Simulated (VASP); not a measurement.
# InP in VASP: a series of runs

The runs below take InP through single point, with PBE+D3(BJ).

Program: VASP 6.6.1. These are calculated values, not measurements. Logs are shortened: lines on timing, memory, paths and dates and some standing lists are left out, and cuts for length are marked.

## (1) The cell of the first run

The cell holds a slab with vacuum, 4 atoms: a = 4.203 Å, b = 4.203 Å, c = 18.508 Å, α = 90.00°, β = 90.00°, γ = 120.00°.

## (2) Single point, PBE+D3(BJ) (layers slid over each other)

Input file INCAR:

```
SYSTEM = InP
ALGO = Normal
DIPOL = 0.5 0.5 0.385
EDIFF = 1E-6
ENCUT = 400
GGA = PE
GGA_COMPAT = .FALSE.
IDIPOL = 3
ISIF = 2
ISMEAR = 0
IVDW = 12
LASPH = .TRUE.
LCHARG = .FALSE.
LDIPOL = .TRUE.
LREAL = .FALSE.
LWAVE = .FALSE.
NBANDS = 26
NELM = 120
NELMDL = -8
PREC = Accurate
SIGMA = 0.05
```

Input file KPOINTS:

```
k-points
0
G
  9 9 1
  0 0 0
```

Input file POSCAR:

```
InP
1.0
    4.2027845881      0.0000000000      0.0000000000
   -2.1013922941      3.6397182199      0.0000000000
    0.0000000000      0.0000000000     18.5084778349
In P
2 2
Direct
    0.3333333333      0.6666666667      0.2703754983
    0.3333333333      0.6666666667      0.5277839659
    0.6666666667      0.3333333333      0.2431318253
    0.6666666667      0.3333333333      0.5005402929
```

Potentials or basis: VASP PAW PBE potentials, release 64 (In_d, P).

Started as:

```
$ cat potpaw_PBE.64/In_d/POTCAR potpaw_PBE.64/P/POTCAR > POTCAR
$ mpirun -np 1 vasp_std > vasp.out
```

OUTCAR:

```text
SYSTEM = InP
   EDIFF = 1E-6
   ENCUT = 400
   GGA = PE
   ISIF = 2
   ISMEAR = 0
   IVDW = 12
   LASPH = .TRUE.
   LREAL = .FALSE.
   NELM = 120
   NELMDL = -8
   PREC = Accurate
 IVDW          = 12

 ion  position               nearest neighbor table
   1  0.333  0.667  0.270-   3 2.48   3 2.48   3 2.48
   2  0.333  0.667  0.528-   4 2.48   4 2.48   4 2.48
   3  0.667  0.333  0.243-   1 2.48   1 2.48   1 2.48
   4  0.667  0.333  0.501-   2 2.48   2 2.48   2 2.48

  LATTYP: Found a hexagonal cell.
 ALAT       =     4.2027845881
 C/A-ratio  =     4.4038606897

  Lattice vectors:

 A1 = (   4.2027845881,   0.0000000000,   0.0000000000)
 A2 = (  -2.1013922941,   3.6397182199,   0.0000000000)
 A3 = (   0.0000000000,   0.0000000000,  18.5084778349)

Analysis of symmetry for initial positions (statically):
=====================================================================
 Subroutine PRICEL returns:
 Original cell was already a primitive cell.

 Routine SETGRP: Setting up the symmetry group for a
 hexagonal supercell.

 Subroutine GETGRP returns: Found  6 space group operations
 (whereof  6 operations were pure point group operations)
 out of a pool of 24 trial point group operations.

The static configuration has the point symmetry C_3v.

Analysis of symmetry for dynamics (positions and initial velocities):
=====================================================================
 Subroutine PRICEL returns:
 Original cell was already a primitive cell.

 Routine SETGRP: Setting up the symmetry group for a
 hexagonal supercell.

 Subroutine GETGRP returns: Found  6 space group operations
 (whereof  6 operations were pure point group operations)
 out of a pool of 24 trial point group operations.

The dynamic configuration has the point symmetry C_3v.

 Subroutine INISYM returns: Found  6 space group operations
 (whereof  6 operations are pure point group operations),
 and found     1 'primitive' translations

----------------------------------------------------------------------------------------

                                     Primitive cell

  volume of cell :     283.1233

  direct lattice vectors                    reciprocal lattice vectors
     4.202784588  0.000000000  0.000000000     0.237937486  0.137373272  0.000000000
    -2.101392294  3.639718220  0.000000000     0.000000000  0.274746543  0.000000000
     0.000000000  0.000000000 18.508477835     0.000000000  0.000000000  0.054029295

  length of vectors
     4.202784588  4.202784588 18.508477835     0.274746543  0.274746543  0.054029295

  position of ions in fractional coordinates (direct lattice)
     0.333333333  0.666666667  0.270375498
     0.333333333  0.666666667  0.527783966
     0.666666667  0.333333333  0.243131825
     0.666666667  0.333333333  0.500540293

  ion indices of the primitive-cell ions
   primitive index   ion index
                 1           1
                 2           2
                 3           3
                 4           4

----------------------------------------------------------------------------------------

 KPOINTS: k-points

Automatic generation of k-mesh.
 Grid dimensions read from file:
 generate k-points for:    9    9    1

 Generating k-lattice:

  Cartesian coordinates                     Fractional coordinates (reciprocal lattice)
     0.026437498  0.015263697  0.000000000     0.111111111 -0.000000000  0.000000000
     0.000000000  0.030527394  0.000000000     0.000000000  0.111111111  0.000000000
     0.000000000  0.000000000  0.054029295     0.000000000  0.000000000  1.000000000

  Length of vectors
     0.030527394  0.030527394  0.054029295

  Shift w.r.t. Gamma in fractional coordinates (k-lattice)
     0.000000000  0.000000000  0.000000000

 Subroutine IBZKPT returns following result:
 ===========================================

 Found     12 irreducible k-points:

 Following reciprocal coordinates:
            Coordinates               Weight
  0.000000  0.000000  0.000000      1.000000
  0.111111 -0.000000  0.000000      6.000000
  0.222222 -0.000000  0.000000      6.000000
  0.333333  0.000000  0.000000      6.000000
  0.444444 -0.000000  0.000000      6.000000
  0.111111  0.111111  0.000000      6.000000
  0.222222  0.111111  0.000000     12.000000
  0.333333  0.111111  0.000000     12.000000
  0.444444  0.111111  0.000000      6.000000
  0.222222  0.222222  0.000000      6.000000
  0.333333  0.222222  0.000000     12.000000
  0.333333  0.333333  0.000000      2.000000
   k-points           NKPTS =     12   k-points in BZ     NKDIM =     12   number of bands    NBANDS=     26
   number of dos      NEDOS =    301   number of ions     NIONS =      4
   total plane-waves  NPLWV =  98784
   dimension x,y,z NGX =    28 NGY =   28 NGZ =  126
   dimension x,y,z NGXF=    56 NGYF=   56 NGZF=  252
   ions per type =               2   2
   NGX,Y,Z   is equivalent  to a cutoff of  11.08, 11.08, 11.32 a.u.
   NGXF,Y,Z  is equivalent  to a cutoff of  22.15, 22.15, 22.64 a.u.
 SYSTEM =  InP
   PREC   = accura    normal or accurate (medium, high low for compatibility)
   ISTART =      0    job   : 0-new  1-cont  2-samecut
   ICHARG =      2    charge: 1-file 2-atom 10-const
   ISPIN  =      1    spin polarized calculation?
   LNONCOLLINEAR =      F non collinear calculations
   LSORBIT =      F    spin-orbit coupling
   LASPH  =      T    aspherical Exc in radial PAW
   ENCUT  =  400.0 eV  29.40 Ry    5.42 a.u.   6.85  6.85 30.18*2*pi/ulx,y,z
   NELM   =    120;   NELMIN=  2; NELMDL= -8     # of ELM steps
   EDIFF  = 0.1E-05   stopping-criterion for ELM
   LREAL  =      F    real-space projection
   EDIFFG = 0.1E-04   stopping-criterion for IOM
   NSW    =      0    number of steps for IOM
   IBRION =     -1    ionic relax: 0-MD 1-quasi-New 2-CG
   NFREE  =      0    steps in history (QN), initial steepest desc. (CG)
   ISIF   =      2    stress and relaxation
   ISYM   =      2    0-nonsym 1-usesym 2-fastsym
   POTIM  = 0.5000    time-step for ionic-motion
   TEBEG  =    0.0;   TEEND  =   0.0 temperature during run
   PSTRESS=    0.0 pullay stress
   NELECT =      36.0000    total number of electrons
   NUPDOWN=      -1.0000    fix difference up-down
   EMIN   =  10.00;   EMAX   =-10.00  energy-range for DOS
   EFERMI =   0.00;   METHOD = LEGACY
   ISMEAR =     0;   SIGMA  =   0.05  broadening in eV -4-tet -1-fermi 0-gaus
   EFERMI_NEDOS =   21; number of points for ismear=-14 and -15
   IALGO  =     38    algorithm
   IMIX   =      4    mixing-type and parameters
     AMIX     =   0.40;   BMIX     =  1.00
     AMIX_MAG =   1.60;   BMIX_MAG =  1.00
  volume/ion in A,a.u.               =      70.78       477.65
  Fermi-wavevector in a.u.,A,eV,Ry     =   0.823222  1.555665  9.220600  0.677695
  Thomas-Fermi vector in A             =   1.934695
   LORBIT       =      0    0 simple, 1 ext, 2 COOP (PROOUT), +10 PAW based schemes
   GGA     = PE    functional components
   LHFCALC =     F    Hartree Fock is set to
   AEXX    =    0.0000 exact exchange contribution
   IVDW    =    12    specifies the selected vdW correction
   LEPSILON=     F    determine dielectric tensor
   LRPA    =     F    only Hartree local field effects (RPA)
 non-spin polarized calculation
 Gauss-broadening in eV      SIGMA  =   0.05
  energy-cutoff  :      400.00
  volume of cell :      283.12
 maximum number of plane-waves:      5175
 NGX is ok and might be reduce to    28
   NGX = 13   NGY = 13   NGZ = 61

 number of electron      35.9999989 magnetization

 dipolmoment           0.000000      0.000000     -0.165075 electrons x Angstroem

 Free energy of the ion-electron system (eV)
  ---------------------------------------------------
  ext. energy  EPLUGINS =         0.00000000
  ---------------------------------------------------
  free energy    TOTEN  =       -15.07243806 eV

  energy without entropy =      -15.07238046  energy(sigma->0) =      -15.07240926

 E-fermi :  -1.0257     XC(G=0):  -4.2632

 val. band max:       -1.1143595591   @ k =   0.3333   0.3333   0.0000
 cond. band min:      -0.9460760105   @ k =   0.0000   0.0000   0.0000
 fundamental gap:      0.1682835486
 Fermi energy:        -1.0257025677

 k-point     1 :       0.0000    0.0000    0.0000
  band No.  band energies     occupation
      1     -16.1851      2.00000
      2     -16.0449      2.00000
      3     -16.0449      2.00000
      4     -15.9459      2.00000
      5     -15.9459      2.00000
      6     -15.2388      2.00000
[... 18 lines left out ...]
     25       3.2820      0.00000
     26       3.8505      0.00000

 k-point     2 :       0.1111   -0.0000    0.0000
  band No.  band energies     occupation
      1     -16.1803      2.00000
      2     -16.0487      2.00000
      3     -16.0388      2.00000
      4     -15.9485      2.00000
      5     -15.9433      2.00000
      6     -15.2339      2.00000
[... 18 lines left out ...]
     25       3.3332      0.00000
     26       3.6997      0.00000

 k-point     3 :       0.2222   -0.0000    0.0000
  band No.  band energies     occupation
      1     -16.1731      2.00000
      2     -16.0542      2.00000
      3     -16.0256      2.00000
      4     -15.9547      2.00000
      5     -15.9343      2.00000
      6     -15.2264      2.00000
[... 18 lines left out ...]
     25       4.1265      0.00000
     26       4.2943      0.00000

 k-point     4 :       0.3333    0.0000    0.0000
  band No.  band energies     occupation
      1     -16.1743      2.00000
      2     -16.0525      2.00000
      3     -16.0149      2.00000
      4     -15.9609      2.00000
      5     -15.9194      2.00000
      6     -15.2270      2.00000
[... 18 lines left out ...]
     25       4.7645      0.00000
     26       5.2095      0.00000

 k-point     5 :       0.4444   -0.0000    0.0000
  band No.  band energies     occupation
      1     -16.1797      2.00000
      2     -16.0478      2.00000
      3     -16.0102      2.00000
      4     -15.9641      2.00000
      5     -15.9072      2.00000
      6     -15.2321      2.00000
[... 18 lines left out ...]
     25       5.1251      0.00000
     26       5.6358      0.00000

 k-point     6 :       0.1111    0.1111    0.0000
  band No.  band energies     occupation
      1     -16.1738      2.00000
      2     -16.0542      2.00000
      3     -16.0289      2.00000
      4     -15.9526      2.00000
      5     -15.9378      2.00000
      6     -15.2272      2.00000
[... 18 lines left out ...]
     25       3.5183      0.00000
     26       4.2118      0.00000

 k-point     7 :       0.2222    0.1111    0.0000
  band No.  band energies     occupation
      1     -16.1690      2.00000
      2     -16.0569      2.00000
      3     -16.0181      2.00000
      4     -15.9581      2.00000
      5     -15.9266      2.00000
      6     -15.2219      2.00000
[... 18 lines left out ...]
     25       4.1056      0.00000
     26       4.7924      0.00000

 k-point     8 :       0.3333    0.1111    0.0000
  band No.  band energies     occupation
      1     -16.1711      2.00000
      2     -16.0526      2.00000
      3     -16.0128      2.00000
      4     -15.9619      2.00000
      5     -15.9143      2.00000
      6     -15.2236      2.00000
[... 18 lines left out ...]
     25       4.8577      0.00000
     26       5.1284      0.00000

 k-point     9 :       0.4444    0.1111    0.0000
  band No.  band energies     occupation
      1     -16.1734      2.00000
      2     -16.0494      2.00000
      3     -16.0116      2.00000
      4     -15.9630      2.00000
      5     -15.9091      2.00000
      6     -15.2257      2.00000
[... 18 lines left out ...]
     25       4.9810      0.00000
     26       5.6635      0.00000

 k-point    10 :       0.2222    0.2222    0.0000
  band No.  band energies     occupation
      1     -16.1627      2.00000
      2     -16.0580      2.00000
      3     -16.0144      2.00000
      4     -15.9599      2.00000
      5     -15.9196      2.00000
      6     -15.2152      2.00000
[... 18 lines left out ...]
     25       4.0397      0.00000
     26       4.6303      0.00000

 k-point    11 :       0.3333    0.2222    0.0000
  band No.  band energies     occupation
      1     -16.1591      2.00000
      2     -16.0552      2.00000
      3     -16.0146      2.00000
      4     -15.9597      2.00000
      5     -15.9170      2.00000
      6     -15.2114      2.00000
[... 18 lines left out ...]
     25       4.8592      0.00000
     26       5.2141      0.00000

 k-point    12 :       0.3333    0.3333    0.0000
  band No.  band energies     occupation
      1     -16.1519      2.00000
      2     -16.0568      2.00000
      3     -16.0162      2.00000
      4     -15.9575      2.00000
      5     -15.9209      2.00000
      6     -15.2041      2.00000
[... 18 lines left out ...]
     25       4.6465      0.00000
     26       5.6437      0.00000

------------------------ aborting loop because EDIFF is reached ----------------------------------------

 vacuum level on the upper side and lower side of the slab       (xc-potential included)        -1.102         0.763

 Edisp (eV)   -0.65886

 E8    (eV) :    -0.2994

  FORCE on cell =-STRESS in cart. coord.  units (eV):
  Direction    XX          YY          ZZ          XY          YZ          ZX
  --------------------------------------------------------------------------------------
  -------------------------------------------------------------------------------------
  Total      -0.23959    -0.23959    -0.23651     0.00000     0.00000     0.00000
  in kB      -1.35581    -1.35581    -1.33840     0.00000     0.00000     0.00000
  external pressure =       -1.35 kB  Pullay stress =        0.00 kB

 VOLUME and BASIS-vectors are now :
 -----------------------------------------------------------------------------
  energy-cutoff  :      400.00
  volume of cell :      283.12
      direct lattice vectors                 reciprocal lattice vectors
     4.202784588  0.000000000  0.000000000     0.237937486  0.137373272  0.000000000
    -2.101392294  3.639718220  0.000000000     0.000000000  0.274746543  0.000000000
     0.000000000  0.000000000 18.508477835     0.000000000  0.000000000  0.054029295

 POSITION                                       TOTAL-FORCE (eV/Angst)
 -----------------------------------------------------------------------------------
     -0.00000      2.42648      5.00424         0.000000     -0.000000      0.044758
     -0.00000      2.42648      9.76848        -0.000000      0.000000      0.000911
      2.10139      1.21324      4.50000        -0.000000     -0.000000      0.001895
      2.10139      1.21324      9.26424         0.000000     -0.000000     -0.047565
 -----------------------------------------------------------------------------------
    total drift:                                0.000002     -0.000002      0.000739

  FREE ENERGIE OF THE ION-ELECTRON SYSTEM (eV)
  ---------------------------------------------------
  free  energy   TOTEN  =       -15.7312931815 eV

  energy  without entropy=      -15.7312355826  energy(sigma->0) =      -15.73126438

 vacuum level on the upper side and lower side of the slab         2.523         4.512
```

Wall time 80 s (1 thread of Intel Xeon (Emerald Rapids), shared host); peak memory 0.32 GiB.

What came out:

```yaml
Free_energy: -15.7313 eV
Largest_force: 0.048 eV/Å
Band_gap_on_the_k_mesh: 0.17 eV (least direct gap 0.37 eV)
Dispersion_energy_per_atom: -0.165 eV
```

Forces in eV/Å, atoms in the order of the input:
```
In   0.000  0.000  0.045
In   0.000  0.000  0.001
P    0.000  0.000  0.002
P    0.000  0.000 -0.048
```

Levels at points of the mesh, in eV from the valence-band top:
```csv
k point,band 15,band 16,band 17,band 18,band 19,band 20,band 21,band 22
"(0.00, 0.00, 0.00)",-1.16,-1.16,-0.20,-0.20,0.17,1.13,2.57,4.01
```

Caveat: the cell differs from its parent crystal (layers slid over each other); semilocal functionals underestimate gaps, and a narrow one can read as zero; spin-orbit coupling is left out, which moves the levels of the heavy elements.

(Part 1 of 2 ends here.)
